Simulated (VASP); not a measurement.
Here is a VASP 6.6.1 calculation.

Contents of INCAR:

```
PREC     = Accurate       # precision mode
ENCUT    = 600            # plane-wave cutoff, eV
EDIFF    = 1E-6           # SCF threshold, eV
ISMEAR   = 0              # smearing method
SIGMA    = 0.1            # smearing width, eV
LREAL    = F              # projectors in reciprocal space
LASPH    = T              # aspherical terms in the spheres
NELM     = 120            # most SCF steps
ALGO     = Normal         # electronic algorithm
ISIF     = 2              # what is computed and relaxed
LWAVE    = F              # write WAVECAR
LCHARG   = F              # write CHGCAR
GGA      = PE             # functional
NBANDS   = 16             # bands
GGA_COMPAT= F
```

Contents of KPOINTS:

```
regular mesh
0
Gamma
  6 6 4
```

POSCAR

```
Mg3Sb2
1.0
    4.5820000000      0.0000000000      0.0000000000
   -2.2910000000      3.9681284001      0.0000000000
    0.0000000000      0.0000000000      7.2440000000
Mg Sb
3 2
Direct
    0.3333333333      0.6666666667      0.6300000000
    0.6666666667      0.3333333333      0.3700000000
    0.0000000000      0.0000000000      0.0000000000
    0.3333333333      0.6666666667      0.2350000000
    0.6666666667      0.3333333333      0.7650000000
```

Potentials or basis: VASP PAW PBE potentials, release 64 (Mg, Sb).

Run with:

```sh
$ cat potpaw_PBE.64/Mg/POTCAR potpaw_PBE.64/Sb/POTCAR > POTCAR
$ mpirun -np 1 vasp_std > vasp.out
```

Problem. Estimate the largest force.

Solution. 0.495 eV/Å.

Problem. What does it give for the pressure?

Solution. 1.0 GPa.

Problem. What does it give for the band gap on the k mesh?

Solution. 0.26 eV (least direct gap 1.17 eV).

Stress tensor (GPa, compression positive):
```
0.74 0.00 0.00
0.00 0.74 0.00
0.00 0.00 1.39
```

Caveat: semilocal functionals underestimate gaps, and a narrow one can read as zero; spin-orbit coupling is left out, which moves the levels of the heavy elements. A k mesh can miss the band edges.

Run time: the PBE single point behind this (5 atoms in its input) needed 57 s of wall time on one MPI rank of AMD EPYC 7R13 (Zen 3). The host was shared with other jobs, which can slow a run.
